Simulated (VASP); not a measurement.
# WSeS in VASP: single point with PBEsol+D3(BJ)

Aim: the single point of WSeS with PBEsol+D3(BJ).

Program: VASP 6.6.1. These are calculated values, not measurements. Logs are shortened: lines on timing, memory, paths and dates and some standing lists are left out, and cuts for length are marked.

## 1. The cell of the first run

The cell holds a slab with vacuum, 3 atoms: a = 3.149 Å, b = 3.149 Å, c = 24.520 Å, α = 90.00°, β = 90.00°, γ = 120.00°.

## 2. Single point, PBEsol+D3(BJ)

INCAR reads:

```
SYSTEM = WSeS
PREC = Accurate ; ENCUT = 400
EDIFF = 1E-6 ; ISMEAR = 0
SIGMA = 0.04 ; LREAL = .False.
LASPH = .True. ; NELM = 120
ALGO = Normal ; ISIF = 2
LWAVE = .False. ; LCHARG = .False.
LDIPOL = .True. ; IDIPOL = 3
DIPOL = 0.5 0.5 0.632 ; GGA = PS
IVDW = 12 ; NBANDS = 20
GGA_COMPAT = .False. ; NELMDL = -8
```

KPOINTS reads:

```
regular mesh
0
Gamma
  12 12 1
  0 0 0
```

POSCAR reads:

```
WSeS
1.0
    3.1491125346      0.0000000000      0.0000000000
   -1.5745562673      2.7272114543      0.0000000000
    0.0000000000      0.0000000000     24.5200000000
S W Se
1 1 1
Direct
    0.6666666667      0.3333333333      0.5662613848
    0.3333333333      0.6666666667      0.6294309256
    0.6666666667      0.3333333333      0.6997973233
```

Potentials or basis: VASP PAW PBE potentials, release 64 (S, W_sv, Se).

Launch:

```
$ cat potpaw_PBE.64/S/POTCAR potpaw_PBE.64/W_sv/POTCAR potpaw_PBE.64/Se/POTCAR > POTCAR
$ mpirun -np 1 vasp_std > vasp.out
```

OUTCAR:

```text
SYSTEM = WSeS
   PREC = Accurate
   ENCUT = 400
   EDIFF = 1E-6
   ISMEAR = 0
   LREAL = .False.
   LASPH = .True.
   NELM = 120
   ISIF = 2
   GGA = PS
   IVDW = 12
   NELMDL = -8
 IVDW          = 12

 ion  position               nearest neighbor table
   1  0.667  0.333  0.566-   2 2.39   2 2.39   2 2.39
   2  0.333  0.667  0.629-   1 2.39   1 2.39   1 2.39   3 2.51   3 2.51   3 2.51
   3  0.667  0.333  0.700-   2 2.51   2 2.51   2 2.51

  LATTYP: Found a hexagonal cell.
 ALAT       =     3.1491125346
 C/A-ratio  =     7.7863206635

  Lattice vectors:

 A1 = (   3.1491125346,   0.0000000000,   0.0000000000)
 A2 = (  -1.5745562673,   2.7272114543,   0.0000000000)
 A3 = (   0.0000000000,   0.0000000000,  24.5200000000)

Analysis of symmetry for initial positions (statically):
=====================================================================
 Subroutine PRICEL returns:
 Original cell was already a primitive cell.

 Routine SETGRP: Setting up the symmetry group for a
 hexagonal supercell.

 Subroutine GETGRP returns: Found  6 space group operations
 (whereof  6 operations were pure point group operations)
 out of a pool of 24 trial point group operations.

The static configuration has the point symmetry C_3v.

Analysis of symmetry for dynamics (positions and initial velocities):
=====================================================================
 Subroutine PRICEL returns:
 Original cell was already a primitive cell.

 Routine SETGRP: Setting up the symmetry group for a
 hexagonal supercell.

 Subroutine GETGRP returns: Found  6 space group operations
 (whereof  6 operations were pure point group operations)
 out of a pool of 24 trial point group operations.

The dynamic configuration has the point symmetry C_3v.

 Subroutine INISYM returns: Found  6 space group operations
 (whereof  6 operations are pure point group operations),
 and found     1 'primitive' translations

----------------------------------------------------------------------------------------

                                     Primitive cell

  volume of cell :     210.5850

  direct lattice vectors                    reciprocal lattice vectors
     3.149112535  0.000000000  0.000000000     0.317549782  0.183337452  0.000000000
    -1.574556267  2.727211454  0.000000000     0.000000000  0.366674905  0.000000000
     0.000000000  0.000000000 24.520000000     0.000000000  0.000000000  0.040783034

  length of vectors
     3.149112535  3.149112535 24.520000000     0.366674905  0.366674905  0.040783034

  position of ions in fractional coordinates (direct lattice)
     0.666666667  0.333333333  0.566261385
     0.333333333  0.666666667  0.629430926
     0.666666667  0.333333333  0.699797323

  ion indices of the primitive-cell ions
   primitive index   ion index
                 1           1
                 2           2
                 3           3

----------------------------------------------------------------------------------------

 KPOINTS: regular mesh

Automatic generation of k-mesh.
 Grid dimensions read from file:
 generate k-points for:   12   12    1

 Generating k-lattice:

  Cartesian coordinates                     Fractional coordinates (reciprocal lattice)
     0.026462482  0.015278121  0.000000000     0.083333333 -0.000000000  0.000000000
     0.000000000  0.030556242  0.000000000     0.000000000  0.083333333  0.000000000
     0.000000000  0.000000000  0.040783034     0.000000000  0.000000000  1.000000000

  Length of vectors
     0.030556242  0.030556242  0.040783034

  Shift w.r.t. Gamma in fractional coordinates (k-lattice)
     0.000000000  0.000000000  0.000000000

 Subroutine IBZKPT returns following result:
 ===========================================

 Found     19 irreducible k-points:

 Following reciprocal coordinates:
            Coordinates               Weight
  0.000000  0.000000  0.000000      1.000000
  0.083333 -0.000000  0.000000      6.000000
  0.166667  0.000000  0.000000      6.000000
  0.250000 -0.000000  0.000000      6.000000
  0.333333 -0.000000  0.000000      6.000000
  0.416667 -0.000000  0.000000      6.000000
[... 11 lines left out ...]
  0.333333  0.250000  0.000000     12.000000
  0.333333  0.333333  0.000000      2.000000
   k-points           NKPTS =     19   k-points in BZ     NKDIM =     19   number of bands    NBANDS=     20
   number of dos      NEDOS =    301   number of ions     NIONS =      3
   total plane-waves  NPLWV =  92160
   dimension x,y,z NGX =    24 NGY =   24 NGZ =  160
   dimension x,y,z NGXF=    48 NGYF=   48 NGZF=  320
   ions per type =               1   1   1
   NGX,Y,Z   is equivalent  to a cutoff of  12.67, 12.67, 10.85 a.u.
   NGXF,Y,Z  is equivalent  to a cutoff of  25.34, 25.34, 21.70 a.u.
 SYSTEM =  WSeS
   PREC   = accura    normal or accurate (medium, high low for compatibility)
   ISTART =      0    job   : 0-new  1-cont  2-samecut
   ICHARG =      2    charge: 1-file 2-atom 10-const
   ISPIN  =      1    spin polarized calculation?
   LNONCOLLINEAR =      F non collinear calculations
   LSORBIT =      F    spin-orbit coupling
   LASPH  =      T    aspherical Exc in radial PAW
   ENCUT  =  400.0 eV  29.40 Ry    5.42 a.u.   5.14  5.14 39.99*2*pi/ulx,y,z
   NELM   =    120;   NELMIN=  2; NELMDL= -8     # of ELM steps
   EDIFF  = 0.1E-05   stopping-criterion for ELM
   LREAL  =      F    real-space projection
   EDIFFG = 0.1E-04   stopping-criterion for IOM
   NSW    =      0    number of steps for IOM
   IBRION =     -1    ionic relax: 0-MD 1-quasi-New 2-CG
   NFREE  =      0    steps in history (QN), initial steepest desc. (CG)
   ISIF   =      2    stress and relaxation
   ISYM   =      2    0-nonsym 1-usesym 2-fastsym
   POTIM  = 0.5000    time-step for ionic-motion
   TEBEG  =    0.0;   TEEND  =   0.0 temperature during run
   PSTRESS=    0.0 pullay stress
   NELECT =      26.0000    total number of electrons
   NUPDOWN=      -1.0000    fix difference up-down
   EMIN   =  10.00;   EMAX   =-10.00  energy-range for DOS
   EFERMI =   0.00;   METHOD = LEGACY
   ISMEAR =     0;   SIGMA  =   0.04  broadening in eV -4-tet -1-fermi 0-gaus
   EFERMI_NEDOS =   21; number of points for ismear=-14 and -15
   IALGO  =     38    algorithm
   IMIX   =      4    mixing-type and parameters
     AMIX     =   0.40;   BMIX     =  1.00
     AMIX_MAG =   1.60;   BMIX_MAG =  1.00
  volume/ion in A,a.u.               =      70.20       473.70
  Fermi-wavevector in a.u.,A,eV,Ry     =   0.815186  1.540478  9.041459  0.664528
  Thomas-Fermi vector in A             =   1.925229
   LORBIT       =      0    0 simple, 1 ext, 2 COOP (PROOUT), +10 PAW based schemes
   GGA     = PS    functional components
   LHFCALC =     F    Hartree Fock is set to
   AEXX    =    0.0000 exact exchange contribution
   IVDW    =    12    specifies the selected vdW correction
   LEPSILON=     F    determine dielectric tensor
   LRPA    =     F    only Hartree local field effects (RPA)
 non-spin polarized calculation
 Gauss-broadening in eV      SIGMA  =   0.04
  energy-cutoff  :      400.00
  volume of cell :      210.59
 maximum number of plane-waves:      3854
 NGX is ok and might be reduce to    24
   NGX = 11   NGY = 11   NGZ = 79

 dipolmoment           0.000000      0.000000      0.000018 electrons x Angstroem

 number of electron      25.9999996 magnetization

 dipolmoment           0.000000      0.000000     -0.032995 electrons x Angstroem

 Free energy of the ion-electron system (eV)
  ---------------------------------------------------
  ext. energy  EPLUGINS =         0.00000000
  ---------------------------------------------------
  free energy    TOTEN  =       -24.17805630 eV

  energy without entropy =      -24.17805630  energy(sigma->0) =      -24.17805630

 E-fermi :  -1.9184     XC(G=0):  -3.3153

 val. band max:       -2.2485715975   @ k =   0.3333   0.3333   0.0000
 cond. band min:      -0.5034932367   @ k =   0.1667   0.1667   0.0000
 fundamental gap:      1.7450783608
 Fermi energy:        -1.9184242667

 k-point     1 :       0.0000    0.0000    0.0000
  band No.  band energies     occupation
      1     -76.0621      2.00000
      2     -40.3844      2.00000
      3     -40.1416      2.00000
      4     -40.1416      2.00000
      5     -17.3678      2.00000
      6     -15.7922      2.00000
[... 12 lines left out ...]
     19       3.0784      0.00000
     20       3.1554      0.00000

 k-point     2 :       0.0833   -0.0000    0.0000
  band No.  band energies     occupation
      1     -76.0608      2.00000
      2     -40.3797      2.00000
      3     -40.1673      2.00000
      4     -40.1476      2.00000
      5     -17.2454      2.00000
      6     -15.7346      2.00000
[... 12 lines left out ...]
     19       3.2887      0.00000
     20       3.3196      0.00000

 k-point     3 :       0.1667    0.0000    0.0000
  band No.  band energies     occupation
      1     -76.0572      2.00000
      2     -40.3666      2.00000
      3     -40.2371      2.00000
      4     -40.1637      2.00000
      5     -16.8940      2.00000
      6     -15.5703      2.00000
[... 12 lines left out ...]
     19       3.7096      0.00000
     20       3.7645      0.00000

 k-point     4 :       0.2500   -0.0000    0.0000
  band No.  band energies     occupation
      1     -76.0522      2.00000
      2     -40.3487      2.00000
      3     -40.3310      2.00000
      4     -40.1858      2.00000
      5     -16.3626      2.00000
      6     -15.3265      2.00000
[... 314 lines left out ...]
 k-point    18 :       0.3333    0.2500    0.0000
  band No.  band energies     occupation
      1     -76.0406      2.00000
      2     -40.4502      2.00000
      3     -40.3385      2.00000
      4     -40.3060      2.00000
      5     -14.7315      2.00000
      6     -14.5602      2.00000
[... 12 lines left out ...]
     19       5.4173      0.00000
     20       6.6768      0.00000

 k-point    19 :       0.3333    0.3333    0.0000
  band No.  band energies     occupation
      1     -76.0399      2.00000
      2     -40.4199      2.00000
      3     -40.3845      2.00000
      4     -40.3036      2.00000
      5     -14.6323      2.00000
      6     -14.4894      2.00000
[... 12 lines left out ...]
     19       4.8413      0.00000
     20       6.9423      0.00000

------------------------ aborting loop because EDIFF is reached ----------------------------------------

 vacuum level on the upper side and lower side of the slab       (xc-potential included)        -0.354         0.326

 Edisp (eV)   -0.83340

 E8    (eV) :    -0.5721

  FORCE on cell =-STRESS in cart. coord.  units (eV):
  Direction    XX          YY          ZZ          XY          YZ          ZX
  --------------------------------------------------------------------------------------
  -------------------------------------------------------------------------------------
  Total       1.11809     1.11809     0.24013    -0.00000    -0.00000     0.00000
  in kB       8.50669     8.50669     1.82699    -0.00000    -0.00000     0.00000
  external pressure =        6.28 kB  Pullay stress =        0.00 kB

 VOLUME and BASIS-vectors are now :
 -----------------------------------------------------------------------------
  energy-cutoff  :      400.00
  volume of cell :      210.59
      direct lattice vectors                 reciprocal lattice vectors
     3.149112535  0.000000000  0.000000000     0.317549782  0.183337452  0.000000000
    -1.574556267  2.727211454  0.000000000     0.000000000  0.366674905  0.000000000
     0.000000000  0.000000000 24.520000000     0.000000000  0.000000000  0.040783034

 POSITION                                       TOTAL-FORCE (eV/Angst)
 -----------------------------------------------------------------------------------
      1.57456      0.90907     13.88473         0.000000      0.000000     -0.089577
     -0.00000      1.81814     15.43365         0.000000     -0.000000      0.013260
      1.57456      0.90907     17.15903        -0.000000      0.000000      0.076317
 -----------------------------------------------------------------------------------
    total drift:                                0.000000      0.000000     -0.000173

  FREE ENERGIE OF THE ION-ELECTRON SYSTEM (eV)
  ---------------------------------------------------
  free  energy   TOTEN  =       -25.0114598061 eV

  energy  without entropy=      -25.0114598061  energy(sigma->0) =      -25.01145981

 vacuum level on the upper side and lower side of the slab         2.721         3.429
```

Wall time 1.8 min (1 thread of Intel Xeon 8481C, shared host); peak memory 0.32 GiB.

Results:

```
Free energy                : -25.0115 eV
Largest force              : 0.090 eV/Å
Band gap on the k mesh     : 1.75 eV (least direct gap 2.09 eV)
Dispersion energy per atom : -0.278 eV
```

Forces on the atoms (eV/Å):
```
S    0.000  0.000 -0.090
W    0.000  0.000  0.013
Se   0.000  0.000  0.076
```

Levels at points of the mesh, in eV from the valence-band top:
| k point | band 11 | band 12 | band 13 | band 14 | band 15 | band 16 |
| --- | --- | --- | --- | --- | --- | --- |
| (0.00, 0.00, 0.00) | -1.06 | -1.06 | -0.36 | 3.19 | 3.19 | 3.48 |
| (0.50, 0.00, 0.00) | -2.33 | -0.99 | -0.76 | 3.07 | 3.15 | 4.01 |

Caveat: the PAW data sets were made with another functional, which shifts forces and pressure a little; spin-orbit coupling is left out, which moves the levels of the heavy elements.
